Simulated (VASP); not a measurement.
# GaN in VASP: a series of runs

GaN is run at these levels: LDA; tasks: single point.

All numbers are computed with VASP 6.6.1; they aren't measurements. Logs are shortened: lines on timing, memory, paths and dates and some standing lists are left out, and cuts for length are marked.

### 1 The cell of the first run

The cell holds a slab with vacuum, 2 atoms: a = 3.221 Å, b = 3.221 Å, c = 28.000 Å, α = 90.00°, β = 90.00°, γ = 120.00°.

### 2 Single point, LDA

Input file INCAR:

```
PREC = Accurate
ENCUT = 520
EDIFF = 1E-6
ISMEAR = 0
SIGMA = 0.02
LREAL = F
LASPH = T
NELM = 120
ALGO = Normal
ISIF = 2
LWAVE = F
LCHARG = F
LDIPOL = T
IDIPOL = 3
DIPOL = 0.5 0.5 0.500
GGA = CA
NBANDS = 16
GGA_COMPAT = F
NELMDL = -8
```

Input file KPOINTS:

```
regular mesh
0
Gamma
  12 12 1
```

Input file POSCAR:

```
GaN
1.0
    3.2210000000      0.0000000000      0.0000000000
   -1.6105000000      2.7894678256      0.0000000000
    0.0000000000      0.0000000000     28.0000000000
Ga N
1 1
Direct
    0.3333333333      0.6666666667      0.5076607143
    0.6666666667      0.3333333333      0.4923392857
```

Potentials or basis: VASP PAW LDA potentials, release 64 (Ga_d, N).

The run is started by

```
$ cat potpaw_LDA.64/Ga_d/POTCAR potpaw_LDA.64/N/POTCAR > POTCAR
$ mpirun -np 1 vasp_std > vasp.out
```

OUTCAR:

```text
PREC = Accurate
   ENCUT = 520
   EDIFF = 1E-6
   ISMEAR = 0
   LREAL = F
   LASPH = T
   NELM = 120
   ISIF = 2
   GGA = CA
   NELMDL = -8

 ion  position               nearest neighbor table
   1  0.333  0.667  0.508-   2 1.91   2 1.91   2 1.91
   2  0.667  0.333  0.492-   1 1.91   1 1.91   1 1.91

  LATTYP: Found a hexagonal cell.
 ALAT       =     3.2210000000
 C/A-ratio  =     8.6929524992

  Lattice vectors:

 A1 = (   3.2210000000,   0.0000000000,   0.0000000000)
 A2 = (  -1.6105000000,   2.7894678256,   0.0000000000)
 A3 = (   0.0000000000,   0.0000000000,  28.0000000000)

Analysis of symmetry for initial positions (statically):
=====================================================================
 Subroutine PRICEL returns:
 Original cell was already a primitive cell.

 Routine SETGRP: Setting up the symmetry group for a
 hexagonal supercell.

 Subroutine GETGRP returns: Found  6 space group operations
 (whereof  6 operations were pure point group operations)
 out of a pool of 24 trial point group operations.

The static configuration has the point symmetry C_3v.

Analysis of symmetry for dynamics (positions and initial velocities):
=====================================================================
 Subroutine PRICEL returns:
 Original cell was already a primitive cell.

 Routine SETGRP: Setting up the symmetry group for a
 hexagonal supercell.

 Subroutine GETGRP returns: Found  6 space group operations
 (whereof  6 operations were pure point group operations)
 out of a pool of 24 trial point group operations.

The dynamic configuration has the point symmetry C_3v.

 Subroutine INISYM returns: Found  6 space group operations
 (whereof  6 operations are pure point group operations),
 and found     1 'primitive' translations

----------------------------------------------------------------------------------------

                                     Primitive cell

  volume of cell :     251.5765

  direct lattice vectors                    reciprocal lattice vectors
     3.221000000  0.000000000  0.000000000     0.310462589  0.179245659  0.000000000
    -1.610500000  2.789467826  0.000000000     0.000000000  0.358491319  0.000000000
     0.000000000  0.000000000 28.000000000     0.000000000  0.000000000  0.035714286

  length of vectors
     3.221000000  3.221000000 28.000000000     0.358491319  0.358491319  0.035714286

  position of ions in fractional coordinates (direct lattice)
     0.333333333  0.666666667  0.507660714
     0.666666667  0.333333333  0.492339286

  ion indices of the primitive-cell ions
   primitive index   ion index
                 1           1
                 2           2

----------------------------------------------------------------------------------------

 KPOINTS: regular mesh

Automatic generation of k-mesh.
 Grid dimensions read from file:
 generate k-points for:   12   12    1

 Generating k-lattice:

  Cartesian coordinates                     Fractional coordinates (reciprocal lattice)
     0.025871882  0.014937138  0.000000000     0.083333333  0.000000000  0.000000000
     0.000000000  0.029874277  0.000000000     0.000000000  0.083333333  0.000000000
     0.000000000  0.000000000  0.035714286     0.000000000  0.000000000  1.000000000

  Length of vectors
     0.029874277  0.029874277  0.035714286

  Shift w.r.t. Gamma in fractional coordinates (k-lattice)
     0.000000000  0.000000000  0.000000000

 Subroutine IBZKPT returns following result:
 ===========================================

 Found     19 irreducible k-points:

 Following reciprocal coordinates:
            Coordinates               Weight
  0.000000  0.000000  0.000000      1.000000
  0.083333 -0.000000  0.000000      6.000000
  0.166667  0.000000  0.000000      6.000000
  0.250000 -0.000000  0.000000      6.000000
  0.333333  0.000000  0.000000      6.000000
  0.416667 -0.000000  0.000000      6.000000
[... 11 lines left out ...]
  0.333333  0.250000  0.000000     12.000000
  0.333333  0.333333  0.000000      2.000000
   k-points           NKPTS =     19   k-points in BZ     NKDIM =     19   number of bands    NBANDS=     16
   number of dos      NEDOS =    301   number of ions     NIONS =      2
   total plane-waves  NPLWV = 120960
   dimension x,y,z NGX =    24 NGY =   24 NGZ =  210
   dimension x,y,z NGXF=    48 NGYF=   48 NGZF=  420
   ions per type =               1   1
   NGX,Y,Z   is equivalent  to a cutoff of  12.39, 12.39, 12.47 a.u.
   NGXF,Y,Z  is equivalent  to a cutoff of  24.77, 24.77, 24.94 a.u.
 SYSTEM =  unknown system
   PREC   = accura    normal or accurate (medium, high low for compatibility)
   ISTART =      0    job   : 0-new  1-cont  2-samecut
   ICHARG =      2    charge: 1-file 2-atom 10-const
   ISPIN  =      1    spin polarized calculation?
   LNONCOLLINEAR =      F non collinear calculations
   LSORBIT =      F    spin-orbit coupling
   LASPH  =      T    aspherical Exc in radial PAW
   ENCUT  =  520.0 eV  38.22 Ry    6.18 a.u.   5.99  5.99 52.06*2*pi/ulx,y,z
   NELM   =    120;   NELMIN=  2; NELMDL= -8     # of ELM steps
   EDIFF  = 0.1E-05   stopping-criterion for ELM
   LREAL  =      F    real-space projection
   EDIFFG = 0.1E-04   stopping-criterion for IOM
   NSW    =      0    number of steps for IOM
   IBRION =     -1    ionic relax: 0-MD 1-quasi-New 2-CG
   NFREE  =      0    steps in history (QN), initial steepest desc. (CG)
   ISIF   =      2    stress and relaxation
   ISYM   =      2    0-nonsym 1-usesym 2-fastsym
   POTIM  = 0.5000    time-step for ionic-motion
   TEBEG  =    0.0;   TEEND  =   0.0 temperature during run
   PSTRESS=    0.0 pullay stress
   NELECT =      18.0000    total number of electrons
   NUPDOWN=      -1.0000    fix difference up-down
   EMIN   =  10.00;   EMAX   =-10.00  energy-range for DOS
   EFERMI =   0.00;   METHOD = LEGACY
   ISMEAR =     0;   SIGMA  =   0.02  broadening in eV -4-tet -1-fermi 0-gaus
   EFERMI_NEDOS =   21; number of points for ismear=-14 and -15
   IALGO  =     38    algorithm
   IMIX   =      4    mixing-type and parameters
     AMIX     =   0.40;   BMIX     =  1.00
     AMIX_MAG =   1.60;   BMIX_MAG =  1.00
  volume/ion in A,a.u.               =     125.79       848.86
  Fermi-wavevector in a.u.,A,eV,Ry     =   0.679635  1.284324  6.284579  0.461904
  Thomas-Fermi vector in A             =   1.757890
   LORBIT       =      0    0 simple, 1 ext, 2 COOP (PROOUT), +10 PAW based schemes
   GGA     = CA    functional components
   LHFCALC =     F    Hartree Fock is set to
   AEXX    =    0.0000 exact exchange contribution
   IVDW    =     0    specifies the selected vdW correction
   LEPSILON=     F    determine dielectric tensor
   LRPA    =     F    only Hartree local field effects (RPA)
 non-spin polarized calculation
 Gauss-broadening in eV      SIGMA  =   0.02
  energy-cutoff  :      520.00
  volume of cell :      251.58
 maximum number of plane-waves:      6852
 NGX is ok and might be reduce to    24
   NGX = 11   NGY = 11   NGZ =105

 number of electron      17.9999989 magnetization

 dipolmoment           0.000000      0.000000     -0.112014 electrons x Angstroem

 Free energy of the ion-electron system (eV)
  ---------------------------------------------------
  ext. energy  EPLUGINS =         0.00000000
  ---------------------------------------------------
  free energy    TOTEN  =       -12.47496882 eV

  energy without entropy =      -12.47496882  energy(sigma->0) =      -12.47496882

 E-fermi :  -4.8383     XC(G=0):  -1.6745

 val. band max:       -4.9904452830   @ k =   0.0000   0.0000   0.0000
 cond. band min:      -3.1055683003   @ k =   0.0000   0.0000   0.0000
 fundamental gap:      1.8848769827
 Fermi energy:        -4.8383024119

 k-point     1 :       0.0000    0.0000    0.0000
  band No.  band energies     occupation
      1     -19.6718      2.00000
      2     -18.3177      2.00000
      3     -18.3177      2.00000
      4     -18.1235      2.00000
      5     -18.1235      2.00000
      6     -17.4922      2.00000
[... 8 lines left out ...]
     15       1.9420      0.00000
     16       2.3105      0.00000

 k-point     2 :       0.0833   -0.0000    0.0000
  band No.  band energies     occupation
      1     -19.6315      2.00000
      2     -18.3231      2.00000
      3     -18.3056      2.00000
      4     -18.1295      2.00000
      5     -18.1216      2.00000
      6     -17.4414      2.00000
[... 8 lines left out ...]
     15       2.0923      0.00000
     16       2.4275      0.00000

 k-point     3 :       0.1667    0.0000    0.0000
  band No.  band energies     occupation
      1     -19.5305      2.00000
      2     -18.3302      2.00000
      3     -18.2751      2.00000
      4     -18.1454      2.00000
      5     -18.1135      2.00000
      6     -17.2837      2.00000
[... 8 lines left out ...]
     15       2.5197      0.00000
     16       2.7743      0.00000

 k-point     4 :       0.2500   -0.0000    0.0000
  band No.  band energies     occupation
      1     -19.4186      2.00000
      2     -18.3247      2.00000
      3     -18.2425      2.00000
      4     -18.1646      2.00000
      5     -18.0921      2.00000
      6     -17.0072      2.00000
[... 8 lines left out ...]
     15       3.0391      0.00000
     16       3.3240      0.00000
[... 229 lines left out ...]
 k-point    17 :       0.2500    0.2500    0.0000
  band No.  band energies     occupation
      1     -19.2665      2.00000
      2     -18.2939      2.00000
      3     -18.2365      2.00000
      4     -18.1826      2.00000
      5     -18.0447      2.00000
      6     -16.0712      2.00000
[... 8 lines left out ...]
     15       4.5915      0.00000
     16       5.1944      0.00000

 k-point    18 :       0.3333    0.2500    0.0000
  band No.  band energies     occupation
      1     -19.2469      2.00000
      2     -18.2797      2.00000
      3     -18.2417      2.00000
      4     -18.1854      2.00000
      5     -18.0428      2.00000
      6     -15.8124      2.00000
[... 8 lines left out ...]
     15       5.2387      0.00000
     16       5.6931      0.00000

 k-point    19 :       0.3333    0.3333    0.0000
  band No.  band energies     occupation
      1     -19.2370      2.00000
      2     -18.2735      2.00000
      3     -18.2442      2.00000
      4     -18.1887      2.00000
      5     -18.0475      2.00000
      6     -15.7105      2.00000
[... 8 lines left out ...]
     15       5.9780      0.00000
     16       6.1799      0.00000

------------------------ aborting loop because EDIFF is reached ----------------------------------------

 vacuum level on the upper side and lower side of the slab       (xc-potential included)        -1.114         1.099

  FORCE on cell =-STRESS in cart. coord.  units (eV):
  Direction    XX          YY          ZZ          XY          YZ          ZX
  --------------------------------------------------------------------------------------
  -------------------------------------------------------------------------------------
  Total       -2.5826446     -2.5826446     -0.9027589      0.0000000      0.0000000     -0.0000000
  in kB      -16.4476980    -16.4476980     -5.7492638      0.0000000      0.0000000     -0.0000000
  external PRESSURE =     -12.8815533 kB  Pullay stress =       0.0000000 kB

 VOLUME and BASIS-vectors are now :
 -----------------------------------------------------------------------------
  energy-cutoff  :      520.00
  volume of cell :      251.58
      direct lattice vectors                 reciprocal lattice vectors
     3.221000000  0.000000000  0.000000000     0.310462589  0.179245659  0.000000000
    -1.610500000  2.789467826  0.000000000     0.000000000  0.358491319  0.000000000
     0.000000000  0.000000000 28.000000000     0.000000000  0.000000000  0.035714286

 POSITION                                       TOTAL-FORCE (eV/Angst)
 -----------------------------------------------------------------------------------
     -0.00000      1.85965     14.21450         0.000000      0.000000     -2.077203
      1.61050      0.92982     13.78550        -0.000000     -0.000000      2.077203
 -----------------------------------------------------------------------------------
    total drift:                               -0.000001      0.000001      0.000172

  FREE ENERGIE OF THE ION-ELECTRON SYSTEM (eV)
  ---------------------------------------------------
  free  energy   TOTEN  =       -12.4749688186 eV

  energy  without entropy=      -12.4749688186  energy(sigma->0) =      -12.47496882

 vacuum level on the upper side and lower side of the slab        -0.176         2.081
```

Run time: 1.7 min. Hardware: 1 thread of Intel Xeon 8481C, shared host; peak memory 0.3 GiB.

What came out:

- Free energy: -12.4750 eV
- Largest force: 2.077 eV/Å
- Band gap on the k mesh: 1.88 eV

Forces on the atoms (eV/Å):
```
Ga   0.000  0.000 -2.077
N    0.000  0.000  2.077
```

Levels at points of the mesh, in eV from the valence-band top:
| k point | band 6 | band 7 | band 8 | band 9 | band 10 | band 11 | band 12 | band 13 |
| --- | --- | --- | --- | --- | --- | --- | --- | --- |
| (0.00, 0.00, 0.00) | -12.50 | -2.78 | 0.00 | 0.00 | 1.88 | 4.43 | 5.05 | 5.77 |
| (0.50, 0.00, 0.00) | -11.07 | -5.70 | -1.56 | -0.40 | 3.38 | 5.35 | 8.18 | 9.29 |

### 3 Single point, LDA

This run uses another cell than the first one.

Input file INCAR:

```
PREC = Accurate ; ENCUT = 520
EDIFF = 1E-6 ; ISMEAR = 0
SIGMA = 0.02 ; LREAL = False
LASPH = True ; NELM = 120
ALGO = Normal ; ISIF = 2
LWAVE = False ; LCHARG = False
LDIPOL = True ; IDIPOL = 3
DIPOL = 0.5 0.5 0.500 ; GGA = CA
NBANDS = 16 ; GGA_COMPAT = False
NELMDL = -8
```

Input file KPOINTS:

```
Automatic mesh
0
Gamma
  12 12 1
```

Input file POSCAR:

```
GaN
1.0
    3.0390000000      0.0000000000      0.0000000000
   -1.5195000000      2.6318512021      0.0000000000
    0.0000000000      0.0000000000     28.0000000000
Ga N
1 1
Direct
    0.3333333333      0.6666666667      0.5153035714
    0.6666666667      0.3333333333      0.4846964286
```

Potentials or basis: VASP PAW LDA potentials, release 64 (Ga_d, N).

The run is started by

```
$ cat potpaw_LDA.64/Ga_d/POTCAR potpaw_LDA.64/N/POTCAR > POTCAR
$ mpirun -np 1 vasp_std > vasp.out
```

OUTCAR:

```text
PREC = Accurate
   ENCUT = 520
   EDIFF = 1E-6
   ISMEAR = 0
   LREAL = False
   LASPH = True
   NELM = 120
   ISIF = 2
   GGA = CA
   NELMDL = -8

 ion  position               nearest neighbor table
   1  0.333  0.667  0.515-   2 1.95   2 1.95   2 1.95
   2  0.667  0.333  0.485-   1 1.95   1 1.95   1 1.95

  LATTYP: Found a hexagonal cell.
 ALAT       =     3.0390000000
 C/A-ratio  =     9.2135570911

  Lattice vectors:

 A1 = (   3.0390000000,   0.0000000000,   0.0000000000)
 A2 = (  -1.5195000000,   2.6318512021,   0.0000000000)
 A3 = (   0.0000000000,   0.0000000000,  28.0000000000)

Analysis of symmetry for initial positions (statically):
=====================================================================
 Subroutine PRICEL returns:
 Original cell was already a primitive cell.

 Routine SETGRP: Setting up the symmetry group for a
 hexagonal supercell.

 Subroutine GETGRP returns: Found  6 space group operations
 (whereof  6 operations were pure point group operations)
 out of a pool of 24 trial point group operations.

The static configuration has the point symmetry C_3v.

Analysis of symmetry for dynamics (positions and initial velocities):
=====================================================================
 Subroutine PRICEL returns:
 Original cell was already a primitive cell.

 Routine SETGRP: Setting up the symmetry group for a
 hexagonal supercell.

 Subroutine GETGRP returns: Found  6 space group operations
 (whereof  6 operations were pure point group operations)
 out of a pool of 24 trial point group operations.

The dynamic configuration has the point symmetry C_3v.

 Subroutine INISYM returns: Found  6 space group operations
 (whereof  6 operations are pure point group operations),
 and found     1 'primitive' translations

----------------------------------------------------------------------------------------

                                     Primitive cell

  volume of cell :     223.9495

[... 107 lines left out ...]
   GGA     = CA    functional components
   LHFCALC =     F    Hartree Fock is set to
   AEXX    =    0.0000 exact exchange contribution
   IVDW    =     0    specifies the selected vdW correction
   LEPSILON=     F    determine dielectric tensor
   LRPA    =     F    only Hartree local field effects (RPA)
 non-spin polarized calculation
 Gauss-broadening in eV      SIGMA  =   0.02
  energy-cutoff  :      520.00
  volume of cell :      223.95
 maximum number of plane-waves:      6065
 NGX is ok and might be reduce to    24
   NGX = 11   NGY = 11   NGZ =105

 dipolmoment           0.000000      0.000000      0.000000 electrons x Angstroem

 number of electron      17.9999986 magnetization

 dipolmoment           0.000000      0.000000     -0.172344 electrons x Angstroem

 Free energy of the ion-electron system (eV)
  ---------------------------------------------------
  ext. energy  EPLUGINS =         0.00000000
  ---------------------------------------------------
  free energy    TOTEN  =       -11.16723903 eV

  energy without entropy =      -11.16702490  energy(sigma->0) =      -11.16713197

 E-fermi :  -3.8884     XC(G=0):  -1.8210

 val. band max:       -3.8941854001   @ k =   0.0000   0.0000   0.0000
 cond. band min:      -3.7430273149   @ k =   0.0833   0.0000   0.0000
 fundamental gap:      0.1511580852
 Fermi energy:        -3.8884334502

 k-point     1 :       0.0000    0.0000    0.0000
  band No.  band energies     occupation
      1     -19.2587      2.00000
      2     -18.1682      2.00000
      3     -18.1682      2.00000
      4     -17.9924      2.00000
      5     -17.9924      2.00000
      6     -17.7581      2.00000
[... 338 lines left out ...]
      3     -18.0528      2.00000
      4     -18.0271      2.00000
      5     -17.9360      2.00000
      6     -15.3193      2.00000
[... 8 lines left out ...]
     15       6.2343      0.00000
     16       6.5833      0.00000

------------------------ aborting loop because EDIFF is reached ----------------------------------------

 vacuum level on the upper side and lower side of the slab       (xc-potential included)        -1.920         1.905

  FORCE on cell =-STRESS in cart. coord.  units (eV):
  Direction    XX          YY          ZZ          XY          YZ          ZX
  --------------------------------------------------------------------------------------
  -------------------------------------------------------------------------------------
  Total        0.6477058      0.6477058     -3.8559246      0.0000000     -0.0000000      0.0000000
  in kB        4.6338107      4.6338107    -27.5860201      0.0000000     -0.0000000      0.0000000
  external PRESSURE =      -6.1061329 kB  Pullay stress =       0.0000000 kB

 VOLUME and BASIS-vectors are now :
 -----------------------------------------------------------------------------
  energy-cutoff  :      520.00
  volume of cell :      223.95
      direct lattice vectors                 reciprocal lattice vectors
     3.039000000  0.000000000  0.000000000     0.329055610  0.189980345  0.000000000
    -1.519500000  2.631851202  0.000000000     0.000000000  0.379960690  0.000000000
     0.000000000  0.000000000 28.000000000     0.000000000  0.000000000  0.035714286

 POSITION                                       TOTAL-FORCE (eV/Angst)
 -----------------------------------------------------------------------------------
     -0.00000      1.75457     14.42850         0.000000      0.000000     -4.496057
      1.51950      0.87728     13.57150        -0.000000     -0.000000      4.496057
 -----------------------------------------------------------------------------------
    total drift:                                0.000000     -0.000000     -0.000482

  FREE ENERGIE OF THE ION-ELECTRON SYSTEM (eV)
  ---------------------------------------------------
  free  energy   TOTEN  =       -11.1672390304 eV

  energy  without entropy=      -11.1670249021  energy(sigma->0) =      -11.16713197

 vacuum level on the upper side and lower side of the slab        -0.892         3.008
```

Run time: 2 min. Hardware: 1 thread of Intel Xeon 8481C, shared host; peak memory 0.29 GiB.

Results:

* Free energy: -11.1672 eV
* Largest force: 4.496 eV/Å
* Band gap on the k mesh: zero (filled and empty bands touch)

Forces in eV/Å, atoms in the order of the input:
```
Ga   0.000  0.000 -4.496
N    0.000  0.000  4.496
```

The gap in the log of VASP goes by the Fermi energy; the results here count the filled bands.